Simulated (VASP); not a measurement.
Crystal: LiMg.

```xyz
4
Lattice="4.9126 0.0000 0.0000 0.0000 3.3402 0.0000 0.0000 0.0000 4.9340" Properties=species:S:1:pos:R:3 pbc="T T T"
Li    3.6845    0.0000    1.2686
Li    1.2282    0.0000    3.6654
Mg    1.2282    1.6701    1.2033
Mg    3.6845    1.6701    3.7307
```

```yaml
Program: VASP 6.6.1
Task: relaxation of volume and atoms at fixed shape
Functional: LDA
Potentials_or_basis: VASP PAW LDA potentials, release 64 (Li_sv, Mg)
Cutoff: 600 eV
k_mesh: 8 × 12 × 8
Occupations: methfessel-paxton, width 0.05 eV
Spin: no spin polarisation
```

At the start: pressure -1.9 GPa; volume 20.24 Å³/atom.

Problem. How do energy, volume and symmetry change on relaxing?

Solution. Over 3 steps the energy falls by 9.6 meV/atom and the volume is 18.78 Å³/atom (-7.2 %); space group Pmma (No. 51, to 0.1 Å) before and after.

Step by step:
| step | energy change (eV) | largest force (eV/Å) | pressure (GPa) | volume (Å³) |
| --- | --- | --- | --- | --- |
| 1 | 0.0000 | 0.0153 | -1.91 | 80.96 |
| 2 | -0.0267 | 0.0153 | -1.12 | 78.17 |
| 3 | -0.0383 | 0.0147 | -0.08 | 75.14 |

Final structure:
```
CELL_PARAMETERS angstrom
4.79187 0.00000 0.00000
0.00000 3.25814 0.00000
0.00000 0.00000 4.81268
ATOMIC_POSITIONS crystal
Li 0.75000 0.00000 0.25680
Li 0.25000 0.00000 0.74320
Mg 0.25000 0.50000 0.24397
Mg 0.75000 0.50000 0.75603
```

Caveat: the cutoff is under 1.25 times the usual one of these potentials, so pressure, stress and relaxed cells hold a basis-set (Pulay) error.

Cost: the LDA cell relaxation behind this (4 atoms in its input) needed 6.2 min of wall time on one MPI rank of Intel Xeon 8259CL. Launch command: `mpirun -np 1 vasp_std > vasp.out`. The host was shared with other jobs, which can slow a run.
